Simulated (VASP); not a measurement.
# F (Fm-3m) in VASP: notebook, part 2 of 2

VASP 6.6.1. Earlier steps stand in the parts before.

### Step 3. Single point, PBE

This run uses another cell than the first one, of 5.98 Å³/atom.

INCAR

```
SYSTEM = F
ALGO     = Normal         ! electronic algorithm
EDIFF    = 1E-6           ! SCF threshold, eV
ENCUT    = 600            ! plane-wave cutoff, eV
GGA      = PE             ! functional
GGA_COMPAT= .FALSE.      
ISIF     = 2              ! what is computed and relaxed
ISMEAR   = -1             ! smearing method
LASPH    = .TRUE.         ! aspherical terms in the spheres
LCHARG   = .TRUE.         ! write CHGCAR
LELF     = .TRUE.         ! ELF
LREAL    = .FALSE.        ! projectors in reciprocal space
LVHAR    = .TRUE.       
LWAVE    = .FALSE.        ! write WAVECAR
NBANDS   = 10             ! bands
NELM     = 120            ! most SCF steps
PREC     = Accurate       ! precision mode
SIGMA    = 0.08           ! smearing width, eV
```

KPOINTS

```
k-points
0
G
  21 21 21
  0 0 0
```

POSCAR

```
F
1.0
    0.0000000000      1.4403220034      1.4403220034
    1.4403220034      0.0000000000      1.4403220034
    1.4403220034      1.4403220034      0.0000000000
F
1
Direct
    0.0000000000      0.0000000000      0.0000000000
```

Potentials or basis: VASP PAW PBE potentials, release 64 (F).

Command:

```console
$ cat potpaw_PBE.64/F/POTCAR > POTCAR
$ mpirun -np 1 vasp_std > vasp.out
```

It took 11 s on 1 thread of Intel Xeon 8481C, shared host; peak memory 0.12 GiB.

It converged, with:

| Item | Value |
| --- | --- |
| Free energy | 0.0423 eV |
| Pressure | 108.6 GPa |
| Band gap on the k mesh | zero (an odd number of electrons rules out a gap without spin polarisation) |

Levels at points of the mesh, in eV from the Fermi level:
| k point | band 1 | band 2 | band 3 | band 4 | band 5 | band 6 | band 7 | band 8 | band 9 |
| --- | --- | --- | --- | --- | --- | --- | --- | --- | --- |
| (0.00, 0.00, 0.00) | -26.57 | 1.21 | 1.21 | 1.21 | 20.66 | 42.18 | 42.18 | 42.18 | 47.69 |

Caveat: the cell stands under pressure; an odd number of electrons without spin polarisation forces a metal; a magnetic or distorted state may lie lower.

### Step 4. Single point, PBE (5.94 Å³/atom)

This run uses another cell than the first one, of 5.94 Å³/atom.

INCAR

```
PREC = Accurate
ENCUT = 600
EDIFF = 1E-6
ISMEAR = -1
SIGMA = 0.08
LREAL = False
LASPH = True
NELM = 120
ALGO = Normal
ISIF = 2
LWAVE = False
LCHARG = False
GGA = PE
NBANDS = 10
GGA_COMPAT = False
```

KPOINTS

```
regular mesh
0
Gamma
  21 21 21
```

POSCAR

```
F
1.0
    0.0000000000      1.4377491003      1.4377491003
    1.4377491003      0.0000000000      1.4377491003
    1.4377491003      1.4377491003      0.0000000000
F
1
Direct
    0.0000000000      0.0000000000      0.0000000000
```

Potentials or basis: VASP PAW PBE potentials, release 64 (F).

Command:

```console
$ cat potpaw_PBE.64/F/POTCAR > POTCAR
$ mpirun -np 1 vasp_std > vasp.out
```

OUTCAR:

```text
PREC = Accurate
   ENCUT = 600
   EDIFF = 1E-6
   ISMEAR = -1
   LREAL = False
   LASPH = True
   NELM = 120
   ISIF = 2
   GGA = PE

 ion  position               nearest neighbor table
   1  0.000  0.000  0.000-

  LATTYP: Found a face centered cubic cell.
 ALAT       =     2.8754982006

  Lattice vectors:

 A1 = (   0.0000000000,   1.4377491003,   1.4377491003)
 A2 = (   1.4377491003,   0.0000000000,   1.4377491003)
 A3 = (   1.4377491003,   1.4377491003,   0.0000000000)

Analysis of symmetry for initial positions (statically):
=====================================================================
 Subroutine PRICEL returns:
 Original cell was already a primitive cell.

 Routine SETGRP: Setting up the symmetry group for a
 face centered cubic supercell.

 Subroutine GETGRP returns: Found 48 space group operations
 (whereof 48 operations were pure point group operations)
 out of a pool of 48 trial point group operations.

The static configuration has the point symmetry O_h .

Analysis of symmetry for dynamics (positions and initial velocities):
[... 162 lines left out ...]

 k-point     1 :       0.0000    0.0000    0.0000
  band No.  band energies     occupation
      1     -23.7174      2.00000
      2       4.1443      0.00000
      3       4.1443      0.00000
      4       4.1443      0.00000
      5      23.6921      0.00000
      6      45.1851      0.00000
      7      45.1851      0.00000
      8      45.1851      0.00000
      9      50.7131      0.00000
     10      59.8135      0.00000
[... 287 lines left out ...]
 k-point    24 :      -0.3810    0.0476    0.0000
  band No.  band energies     occupation
      1     -19.5903      2.00000
      2      -4.4446      2.00000
      3       3.0874      0.23884
      4       3.3789      0.00706
      5      28.4980      0.00000
      6      32.5477      0.00000
      7      41.7685      0.00000
      8      42.8821      0.00000
      9      50.5966      0.00000
     10      59.0940      0.00000

 [... further k-points ...]

------------------------ aborting loop because EDIFF is reached ----------------------------------------

  FORCE on cell =-STRESS in cart. coord.  units (eV):
  Direction    XX          YY          ZZ          XY          YZ          ZX
  --------------------------------------------------------------------------------------
  -------------------------------------------------------------------------------------
  Total        4.1272924      4.1272924      4.1272924      0.0000000      0.0000000      0.0000000
  in kB     1112.4910117   1112.4910117   1112.4910117      0.0000000      0.0000000      0.0000000
  external PRESSURE =    1112.4910117 kB  Pullay stress =       0.0000000 kB

 VOLUME and BASIS-vectors are now :
 -----------------------------------------------------------------------------
  energy-cutoff  :      600.00
  volume of cell :        5.94
      direct lattice vectors                 reciprocal lattice vectors
     0.000000000  1.437749100  1.437749100    -0.347765824  0.347765824  0.347765824
     1.437749100  0.000000000  1.437749100     0.347765824 -0.347765824  0.347765824
     1.437749100  1.437749100  0.000000000     0.347765824  0.347765824 -0.347765824

 POSITION                                       TOTAL-FORCE (eV/Angst)
 -----------------------------------------------------------------------------------
      0.00000      0.00000      0.00000         0.000000      0.000000      0.000000
 -----------------------------------------------------------------------------------
    total drift:                                0.000000      0.000000     -0.000000

  FREE ENERGIE OF THE ION-ELECTRON SYSTEM (eV)
  ---------------------------------------------------
  free  energy   TOTEN  =         0.0644186650 eV

  energy  without entropy=        0.0901055611  energy(sigma->0) =        0.07726211
```

stdout:

```text
POSCAR found type information on POSCAR F
 POSCAR found :  1 types and       1 ions
 scaLAPACK will be used
 LDA part: xc-table for (Slater+PW92), standard interpolation
 POSCAR, INCAR and KPOINTS ok, starting setup
 FFT: planning ... GRIDC
 FFT: planning ... GRID_SOFT
 FFT: planning ... GRID
 WAVECAR not read
 entering main loop
```

Wall time 7.8 s (1 thread of Intel Xeon 8481C, shared host); peak memory 0.12 GiB.

Results:

```yaml
Free_energy: 0.0644 eV
Pressure: 111.2 GPa
Band_gap_on_the_k_mesh: zero (an odd number of electrons rules out a gap without spin polarisation)
```

Levels at points of the mesh, in eV from the Fermi level:
```tsv
k point	band 2	band 3	band 4	band 5	band 6	band 7
(0.00, 0.00, 0.00)	1.22	1.22	1.22	20.76	42.26	42.26
```

Caveat: the cell stands under pressure; an odd number of electrons without spin polarisation forces a metal; a magnetic or distorted state may lie lower.

### Step 5. The runs side by side

| cell | k mesh | gap on the mesh (eV) | pressure (GPa) |
| --- | --- | --- | --- |
| a = 2.435 Å, angles 60.0°, 1 atom | 18 × 18 × 18 | none | -0.6 |
| a = 2.037 Å, angles 60.0°, 1 atom | 21 × 21 × 21 | none | 108.6 |
| a = 2.033 Å, angles 60.0°, 1 atom | 21 × 21 × 21 | none | 111.2 |

Alike in all rows: task single point; level PBE; potentials or basis VASP PAW PBE potentials, release 64 (F); no spin polarisation; cutoff (eV) 600; smearing fermi-dirac 0.08 eV.

Caveats: an odd number of electrons without spin polarisation forces a metal; a magnetic or distorted state may lie lower; the cell stands under pressure (at least some runs); the nearest neighbours stand farther apart than a usual bond (at least some runs).

Absolute energies hang on the potentials; compare differences alone.
